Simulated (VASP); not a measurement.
## Ru: single point with LDA

System: Ru, a slab with vacuum.

```
Ru
1.0
     2.67493    0.00000    0.00000
     0.00000    4.22435    0.00000
     0.00000    0.00000   21.40530
Ru
6
Direct
  0.75000 0.75000 0.37987
  0.25000 0.25000 0.40940
  0.25000 0.75000 0.48304
  0.75000 0.25000 0.51696
  0.75000 0.75000 0.59060
  0.25000 0.25000 0.62013
```

```yaml
Program: VASP 6.6.1
Task: single point
Functional: LDA
Potentials_or_basis: VASP PAW LDA potentials, release 64 (Ru_pv)
Cutoff: 520 eV
k_mesh: 14 × 9 × 1
Occupations: fermi-dirac, width 0.08 eV
Spin: no spin polarisation
Dipole_correction: no
Further_INCAR_settings: ALGO = Normal; EDIFF = 1e-06; NBANDS = 51
```

The largest force is 0.065 eV/Å. The band gap on the k mesh is zero (bands 42 and 43 overlap by 1.40 eV).

Forces in eV/Å, atoms in the order of the input:
```
Ru   0.000  0.000 -0.065
Ru   0.000  0.000 -0.031
Ru   0.000  0.000  0.002
Ru   0.000  0.000 -0.002
Ru   0.000  0.000  0.031
Ru   0.000  0.000  0.065
```

Levels at points of the mesh, in eV from the Fermi level:
```csv
k point,band 38,band 39,band 40,band 41,band 42,band 43,band 44,band 45,band 46,band 47
"(0.00, 0.00, 0.00)",-1.49,-1.45,-0.97,-0.96,-0.72,-0.55,-0.49,0.04,0.08,1.36
"(0.50, 0.00, 0.00)",-1.01,0.00,0.00,0.03,0.03,1.13,1.13,1.54,1.54,1.90
```

Wall time 5.9 min on 1 thread of Intel(R) Xeon(R) 6975P-C (Granite Rapids), on a shared host, peak memory 0.46 GiB.

Caveat: there is no dipole correction, which matters where the two faces differ.
